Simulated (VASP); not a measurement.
# WC in VASP: single point with PBE

Aim: the single point of WC with PBE.

Everything below comes from runs of VASP 6.6.1. Logs are shortened: lines on timing, memory, paths and dates and some standing lists are left out, and cuts for length are marked.

## (1) The cell of the first run

The cell holds a slab with vacuum, 22 atoms: a = 2.847 Å, b = 7.730 Å, c = 24.883 Å, α = 90.00°, β = 90.00°, γ = 90.00°.

## (2) Single point, PBE

INCAR

```
SYSTEM = WC
ALGO = Normal
DIPOL = 0.5 0.5 0.500
EDIFF = 1E-6
ENCUT = 520
GGA = PE
IDIPOL = 3
ISIF = 2
ISMEAR = 0
LASPH = .TRUE.
LCHARG = .FALSE.
LDIPOL = .TRUE.
LREAL = Auto
LWAVE = .FALSE.
NBANDS = 116
NELM = 60
PREC = Accurate
SIGMA = 0.1
```

KPOINTS

```
k-points
0
G
  12 5 1
  0 0 0
```

POSCAR

```
WC
1.0
    2.8470769662      0.0000000000      0.0000000000
    0.0000000000      7.7302800211      0.0000000000
    0.0000000000      0.0000000000     24.8825326274
C W
11 11
Direct
    0.5000000000      0.5596103648      0.3090634249
    0.5000000000      0.9216956813      0.3472738954
    0.5000000000      0.2866981367      0.3781707104
    0.5000000000      0.6444084987      0.4167988896
    0.5000000000      0.0024750654      0.4551829294
    0.5000000000      0.3593284818      0.4937017263
    0.5000000000      0.7149366424      0.5311960510
    0.5000000000      0.0738375449      0.5700984547
    0.5000000000      0.4302083601      0.6099284122
    0.5000000000      0.7814892896      0.6449466255
    0.5000000000      0.1148459994      0.6801831870
    0.0000000000      0.3735408358      0.3171764337
    0.0000000000      0.7189847589      0.3524699356
    0.0000000000      0.0704911113      0.3900207827
    0.0000000000      0.4297408414      0.4294503076
    0.0000000000      0.7874560437      0.4675247976
    0.0000000000      0.1458693450      0.5062079174
    0.0000000000      0.5016931718      0.5448501836
    0.0000000000      0.8585988858      0.5820437277
    0.0000000000      0.2143033637      0.6229697574
    0.0000000000      0.5792428685      0.6572555226
    0.0000000000      0.9305447090      0.6934863276
```

Potentials or basis: VASP PAW PBE potentials, release 64 (C, W_sv).

Launch:

```console
$ cat potpaw_PBE.64/C/POTCAR potpaw_PBE.64/W_sv/POTCAR > POTCAR
$ mpirun -np 1 vasp_std > vasp.out
```

OUTCAR:

```text
SYSTEM = WC
   EDIFF = 1E-6
   ENCUT = 520
   GGA = PE
   ISIF = 2
   ISMEAR = 0
   LASPH = .TRUE.
   LREAL = Auto
   NELM = 60
   PREC = Accurate

 ion  position               nearest neighbor table
   1  0.500  0.560  0.309-  12 2.03  12 2.03  13 2.17  13 2.17
   2  0.500  0.922  0.347-  14 2.12  14 2.12  13 2.12  13 2.12
   3  0.500  0.287  0.378-  12 2.19  12 2.19  15 2.21  15 2.21  14 2.22  14 2.22
   4  0.500  0.644  0.417-  16 2.20  16 2.20  15 2.21  15 2.21  13 2.22  13 2.22
   5  0.500  0.002  0.455-  17 2.21  17 2.21  16 2.21  16 2.21  14 2.22  14 2.22
   6  0.500  0.359  0.494-  17 2.20  17 2.20  18 2.20  18 2.20  15 2.21  15 2.21
   7  0.500  0.715  0.531-  16 2.20  16 2.20  18 2.20  18 2.20  19 2.20  19 2.20
   8  0.500  0.074  0.570-  17 2.21  17 2.21  19 2.21  19 2.21  20 2.22  20 2.22
   9  0.500  0.430  0.610-  21 2.18  21 2.18  20 2.22  20 2.22  18 2.23  18 2.23
  10  0.500  0.781  0.645-  21 2.14  21 2.14  22 2.19  22 2.19  19 2.20  19 2.20
  11  0.500  0.115  0.680-  22 2.04  22 2.04  20 2.16  20 2.16
  12  0.000  0.374  0.317-   1 2.03   1 2.03   3 2.19   3 2.19  13 2.81  15 2.83  14 2.96
  13  0.000  0.719  0.352-   2 2.12   2 2.12   1 2.17   1 2.17   4 2.22   4 2.22  12 2.81  14 2.87
                            16 2.91  15 2.94
  14  0.000  0.070  0.390-   2 2.12   2 2.12   3 2.22   3 2.22   5 2.22   5 2.22  13 2.87  16 2.92
                            15 2.95  17 2.95  12 2.96
  15  0.000  0.430  0.429-   3 2.21   3 2.21   6 2.21   6 2.21   4 2.21   4 2.21  12 2.83  17 2.91
                            16 2.92  18 2.92  13 2.94  14 2.95
  16  0.000  0.787  0.468-   4 2.20   4 2.20   7 2.20   7 2.20   5 2.21   5 2.21  19 2.90  13 2.91
                            14 2.92  15 2.92  18 2.93  17 2.93
  17  0.000  0.146  0.506-   6 2.20   6 2.20   8 2.21   8 2.21   5 2.21   5 2.21  15 2.91  18 2.91
                            19 2.91  16 2.93  14 2.95  20 2.95
  18  0.000  0.502  0.545-   6 2.20   6 2.20   7 2.20   7 2.20   9 2.23   9 2.23  21 2.86  19 2.91
                            17 2.91  15 2.92  16 2.93  20 2.95
  19  0.000  0.859  0.582-  10 2.20  10 2.20   7 2.20   7 2.20   8 2.21   8 2.21  22 2.83  21 2.86
                            16 2.90  18 2.91  17 2.91  20 2.93
  20  0.000  0.214  0.623-  11 2.16  11 2.16   9 2.22   9 2.22   8 2.22   8 2.22  22 2.81  19 2.93
                            21 2.95  18 2.95  17 2.95
  21  0.000  0.579  0.657-  10 2.14  10 2.14   9 2.18   9 2.18  19 2.86  18 2.86  22 2.86  20 2.95

  22  0.000  0.931  0.693-  11 2.04  11 2.04  10 2.19  10 2.19  20 2.81  19 2.83  21 2.86

  LATTYP: Found a simple orthorhombic cell.
 ALAT       =     2.8470769662
 B/A-ratio  =     2.7151636970
 C/A-ratio  =     8.7396768415

  Lattice vectors:

 A1 = (   2.8470769662,   0.0000000000,   0.0000000000)
 A2 = (   0.0000000000,   7.7302800211,   0.0000000000)
 A3 = (   0.0000000000,   0.0000000000,  24.8825326274)

Analysis of symmetry for initial positions (statically):
=====================================================================
 Subroutine PRICEL returns:
 Original cell was already a primitive cell.

 Routine SETGRP: Setting up the symmetry group for a
 simple orthorhombic supercell.

 Subroutine GETGRP returns: Found  2 space group operations
 (whereof  2 operations were pure point group operations)
 out of a pool of  8 trial point group operations.

The static configuration has the point symmetry C_1h.

Analysis of symmetry for dynamics (positions and initial velocities):
=====================================================================
 Subroutine PRICEL returns:
 Original cell was already a primitive cell.

 Routine SETGRP: Setting up the symmetry group for a
 simple orthorhombic supercell.

 Subroutine GETGRP returns: Found  2 space group operations
 (whereof  2 operations were pure point group operations)
 out of a pool of  8 trial point group operations.

The dynamic configuration has the point symmetry C_1h.

 Subroutine INISYM returns: Found  2 space group operations
 (whereof  2 operations are pure point group operations),
 and found     1 'primitive' translations

----------------------------------------------------------------------------------------

                                     Primitive cell

  volume of cell :     547.6323

[... 68 lines left out ...]
     0.029269786  0.000000000  0.000000000     0.083333333  0.000000000  0.000000000
     0.000000000  0.025872284  0.000000000     0.000000000  0.200000000  0.000000000
     0.000000000  0.000000000  0.040188835     0.000000000  0.000000000  1.000000000

  Length of vectors
     0.029269786  0.025872284  0.040188835

  Shift w.r.t. Gamma in fractional coordinates (k-lattice)
     0.000000000  0.000000000  0.000000000

 Subroutine IBZKPT returns following result:
 ===========================================

 Found     21 irreducible k-points:

 Following reciprocal coordinates:
            Coordinates               Weight
  0.000000  0.000000  0.000000      1.000000
  0.083333  0.000000  0.000000      2.000000
  0.166667  0.000000  0.000000      2.000000
  0.250000  0.000000  0.000000      2.000000
  0.333333  0.000000  0.000000      2.000000
  0.416667  0.000000  0.000000      2.000000
[... 13 lines left out ...]
  0.416667  0.400000  0.000000      4.000000
  0.500000  0.400000  0.000000      2.000000
   k-points           NKPTS =     21   k-points in BZ     NKDIM =     21   number of bands    NBANDS=    116
   number of dos      NEDOS =    301   number of ions     NIONS =     22
   total plane-waves  NPLWV = 276480
   dimension x,y,z NGX =    24 NGY =   60 NGZ =  192
   dimension x,y,z NGXF=    48 NGYF=  120 NGZF=  384
   ions per type =              11  11
   NGX,Y,Z   is equivalent  to a cutoff of  14.01, 12.90, 12.83 a.u.
   NGXF,Y,Z  is equivalent  to a cutoff of  28.03, 25.81, 25.66 a.u.
 SYSTEM =  WC
   PREC   = accura    normal or accurate (medium, high low for compatibility)
   ISTART =      0    job   : 0-new  1-cont  2-samecut
   ICHARG =      2    charge: 1-file 2-atom 10-const
   ISPIN  =      1    spin polarized calculation?
   LNONCOLLINEAR =      F non collinear calculations
   LSORBIT =      F    spin-orbit coupling
   LASPH  =      T    aspherical Exc in radial PAW
   ENCUT  =  520.0 eV  38.22 Ry    6.18 a.u.   5.29 14.37 46.27*2*pi/ulx,y,z
   NELM   =     60;   NELMIN=  2; NELMDL= -5     # of ELM steps
   EDIFF  = 0.1E-05   stopping-criterion for ELM
   LREAL  =      T    real-space projection
   EDIFFG = 0.1E-04   stopping-criterion for IOM
   NSW    =      0    number of steps for IOM
   IBRION =     -1    ionic relax: 0-MD 1-quasi-New 2-CG
   NFREE  =      0    steps in history (QN), initial steepest desc. (CG)
   ISIF   =      2    stress and relaxation
   ISYM   =      2    0-nonsym 1-usesym 2-fastsym
   POTIM  = 0.5000    time-step for ionic-motion
   TEBEG  =    0.0;   TEEND  =   0.0 temperature during run
   PSTRESS=    0.0 pullay stress
   NELECT =     198.0000    total number of electrons
   NUPDOWN=      -1.0000    fix difference up-down
   EMIN   =  10.00;   EMAX   =-10.00  energy-range for DOS
   EFERMI =   0.00;   METHOD = LEGACY
   ISMEAR =     0;   SIGMA  =   0.10  broadening in eV -4-tet -1-fermi 0-gaus
   EFERMI_NEDOS =   21; number of points for ismear=-14 and -15
   IALGO  =     38    algorithm
   IMIX   =      4    mixing-type and parameters
     AMIX     =   0.40;   BMIX     =  1.00
     AMIX_MAG =   1.60;   BMIX_MAG =  1.00
  volume/ion in A,a.u.               =      24.89       167.98
  Fermi-wavevector in a.u.,A,eV,Ry     =   1.166273  2.203936 18.506545  1.360193
  Thomas-Fermi vector in A             =   2.302788
   LORBIT       =      0    0 simple, 1 ext, 2 COOP (PROOUT), +10 PAW based schemes
   GGA     = PE    functional components
   LHFCALC =     F    Hartree Fock is set to
   AEXX    =    0.0000 exact exchange contribution
   IVDW    =     0    specifies the selected vdW correction
   LEPSILON=     F    determine dielectric tensor
   LRPA    =     F    only Hartree local field effects (RPA)
 non-spin polarized calculation
 Gauss-broadening in eV      SIGMA  =   0.10
  energy-cutoff  :      520.00
  volume of cell :      547.63
 maximum number of plane-waves:     14803
 NGX is ok and might be reduce to    24

 dipolmoment           0.000000      0.000000     -0.001171 electrons x Angstroem

 number of electron     197.9999981 magnetization

 dipolmoment           0.000000      0.000000      0.044799 electrons x Angstroem

 Free energy of the ion-electron system (eV)
  ---------------------------------------------------
  ext. energy  EPLUGINS =         0.00000000
  ---------------------------------------------------
  free energy    TOTEN  =      -236.47259105 eV

  energy without entropy =     -236.43067869  energy(sigma->0) =     -236.45163487

 E-fermi :   1.9476     XC(G=0):  -6.6477

 val. band max:        1.9416503510   @ k =   0.5000   0.4000   0.0000
 cond. band min:       1.9557589882   @ k =   0.5000   0.4000   0.0000
 fundamental gap:      0.0141086371
 Fermi energy:         1.9475564418

 k-point     1 :       0.0000    0.0000    0.0000
  band No.  band energies     occupation
      1     -72.4648      2.00000
      2     -72.3392      2.00000
      3     -72.2777      2.00000
      4     -72.2412      2.00000
      5     -72.2303      2.00000
      6     -72.2138      2.00000
[... 2383 lines left out ...]
    110       4.7511      0.00000
    111       5.4630      0.00000
 [bands above 111 left out]

------------------------ aborting loop because EDIFF is reached ----------------------------------------

 vacuum level on the upper side and lower side of the slab       (xc-potential included)         0.015        -0.301

  FORCE on cell =-STRESS in cart. coord.  units (eV):
  Direction    XX          YY          ZZ          XY          YZ          ZX
  --------------------------------------------------------------------------------------
  -------------------------------------------------------------------------------------
  Total       -2.0422646      1.2111032      1.0881075      0.0000000      0.0167043      0.0000000
  in kB       -5.9749405      3.5432576      3.1834158      0.0000000      0.0488710      0.0000000
  external PRESSURE =       0.2505776 kB  Pullay stress =       0.0000000 kB

 VOLUME and BASIS-vectors are now :
 -----------------------------------------------------------------------------
  energy-cutoff  :      520.00
  volume of cell :      547.63
      direct lattice vectors                 reciprocal lattice vectors
     2.847076966  0.000000000  0.000000000     0.351237431  0.000000000  0.000000000
     0.000000000  7.730280021  0.000000000     0.000000000  0.129361420  0.000000000
     0.000000000  0.000000000 24.882532627     0.000000000  0.000000000  0.040188835

 POSITION                                       TOTAL-FORCE (eV/Angst)
 -----------------------------------------------------------------------------------
      1.42354      4.32594      7.69028         0.000000      0.020035     -0.025283
      1.42354      7.12497      8.64105         0.000000      0.015613     -0.032398
      1.42354      2.21626      9.40985         0.000000     -0.002238     -0.006022
      1.42354      4.98146     10.37101         0.000000      0.006831     -0.001216
      1.42354      0.01913     11.32610         0.000000      0.000653     -0.001319
      1.42354      2.77771     12.28455         0.000000     -0.002773     -0.007579
[... 14 lines left out ...]
      0.00000      4.47771     16.35418         0.000000     -0.026474      0.041687
      0.00000      7.19337     17.25570         0.000000     -0.019215      0.057132
 -----------------------------------------------------------------------------------
    total drift:                                0.000000      0.000955      0.009368

  FREE ENERGIE OF THE ION-ELECTRON SYSTEM (eV)
  ---------------------------------------------------
  free  energy   TOTEN  =      -236.4725910512 eV

  energy  without entropy=     -236.4306786941  energy(sigma->0) =     -236.45163487

 vacuum level on the upper side and lower side of the slab         6.868         6.542
```

It took 44 min on 1 thread of Intel Xeon 6975P-C (Granite Rapids), shared host; peak memory 1.1 GiB.

Results:

* Free energy: -236.4726 eV
* Largest force: 0.066 eV/Å
* Band gap on the k mesh: zero (bands 99 and 100 overlap by 0.70 eV)

Forces on the atoms (eV/Å):
```
C    0.000  0.020 -0.025
C    0.000  0.016 -0.032
C    0.000 -0.002 -0.006
C    0.000  0.007 -0.001
C    0.000  0.001 -0.001
C    0.000 -0.003 -0.008
C    0.000  0.001 -0.003
C    0.000  0.007  0.004
C    0.000 -0.004  0.002
C    0.000  0.002  0.011
C    0.000  0.029  0.027
W    0.000 -0.045 -0.048
W    0.000  0.006 -0.022
W    0.000  0.007 -0.010
W    0.000 -0.002  0.000
W    0.000  0.001 -0.002
W    0.000 -0.003 -0.001
W    0.000 -0.003  0.004
W    0.000  0.002 -0.001
W    0.000  0.009  0.014
W    0.000 -0.026  0.042
W    0.000 -0.019  0.057
```

Levels at points of the mesh, in eV from the Fermi level:
| k point | band 95 | band 96 | band 97 | band 98 | band 99 | band 100 | band 101 | band 102 | band 103 | band 104 |
| --- | --- | --- | --- | --- | --- | --- | --- | --- | --- | --- |
| (0.00, 0.00, 0.00) | -0.68 | -0.67 | -0.48 | -0.34 | -0.20 | -0.07 | 0.31 | 1.04 | 1.11 | 1.15 |
| (0.50, 0.00, 0.00) | -0.86 | -0.50 | -0.39 | 0.07 | 0.26 | 0.29 | 0.55 | 1.10 | 1.44 | 1.57 |

Caveat: spin-orbit coupling is left out, which moves the levels of the heavy elements.
